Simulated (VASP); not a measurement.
Runs of VASP 6.6.1 on S. The structure is that of space group R-3m (No. 166), or close to it. The cells are those of the table. 

```csv
task,cell,k mesh,smearing,gap on the mesh (eV),pressure (GPa)
relaxation of cell and atoms,"relaxed to 160 GPa from a = 2.131 Å, angles 103.9°, 1 atom",9 × 9 × 9,gaussian 0.1 eV,none,160.0
single point,"a = 2.144 Å, angles 103.9°, 1 atom",12 × 12 × 12,gaussian 0.1 eV,none,149.8
relaxation of cell and atoms,"relaxed to 160 GPa from a = 2.079 Å, angles 104.0°, 1 atom",12 × 12 × 12,gaussian 0.1 eV,none,160.7
single point,"a = 2.132 Å, angles 104.1°, 1 atom",21 × 21 × 21,fermi-dirac 0.1 eV,none,159.9
single point,"a = 2.136 Å, angles 104.5°, 1 atom",9 × 9 × 9,gaussian 0.1 eV,none,(a)
single point,"a = 2.144 Å, angles 104.0°, 1 atom",21 × 21 × 21,fermi-dirac 0.1 eV,none,150.0
```

Alike in all rows: level PBEsol; potentials or basis VASP PAW PBE potentials, release 64 (S); no spin polarisation; cutoff (eV) 500.

Question: Fill in the values left out.

Answer: (a) 159.5.

Caveats: the PAW data sets were made with another functional, which shifts forces and pressure a little; the cell stands under pressure (at least some runs); the cell is relaxed towards a set pressure, so the run minimises the enthalpy, not the energy (at least some runs).

A gap of «none» marks levels without a gap at the run's occupations.

Wall times: PBEsol cell relaxation (2 runs), 11 to 14 s each; PBEsol single point (4 runs), 3 to 22 s each. They ran on one MPI rank of Intel Xeon (Emerald Rapids) or Intel Xeon 8481C. Launch command: `mpirun -np 1 vasp_std > vasp.out`. Each time covers all that its run computed. The hosts were shared, so the times are rough.
